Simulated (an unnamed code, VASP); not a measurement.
ScPt3S: VASP beside the unnamed code

```
Sc Pt S
1.0
     3.96612    0.00000    0.00000
     0.00000    3.96612    0.00000
     0.00000    0.00000    5.75383
Sc Pt S
1 3 1
Direct
  0.00000 0.00000 0.10733
  0.50000 0.50000 0.10887
  0.00000 0.50000 0.45464
  0.50000 0.00000 0.45464
  0.50000 0.50000 0.71643
```

Change from the starting cell: species swapped into the CeBPt3 type (P4mm, No. 99).

Alike in both runs: functional PBE; k mesh 4 × 4 × 4; occupations gaussian, width 0.1 eV; no spin polarisation.

The unnamed code relaxed the structure, and its values are those at the end. VASP's run is a single point on that final structure, the one shown.

```csv
,VASP,unnamed code
version,VASP 6.6.1,unnamed code
potentials or method,"VASP PAW PBE potentials, release 64 (Sc_sv, Pt, S)","scalar-relativistic, plane waves, PAW"
plane-wave cutoff (eV),520,420
valence electrons in the cell,47,71
```

VASP gave:

```
gap on the k mesh at the Fermi level (eV) : none
pressure (GPa)                            : 0.0
rms of the force components (eV/Å)        : 0.002
```

Task: Estimate the unnamed code's values.

Result: gap on the k mesh at the Fermi level (eV): none; pressure (GPa): 0.1; rms of the force components (eV/Å): 0.004.

A gap of «none» marks a metal or a gap that the smearing closes. VASP's potentials hold 47 valence electrons a cell and the unnamed code's 71, so a difference there can come from the potentials and not from the codes.

The k mesh is coarse, so the values compare programs but aren't converged. Spin-orbit coupling is off throughout.

Time and hardware:

- unnamed code: 131 s of wall time on 1 thread of an Arm Neoverse N1, started by `dft run input.yaml --threads 1 --pin off --max-ram 2560MiB --backend cpu --events-out ev --progress --plain --runs-dir out`.

Each run was timed once on a shared host, so it is rough. The unnamed code's time covers its whole relaxation, of 11 steps. The unnamed code was a development build.
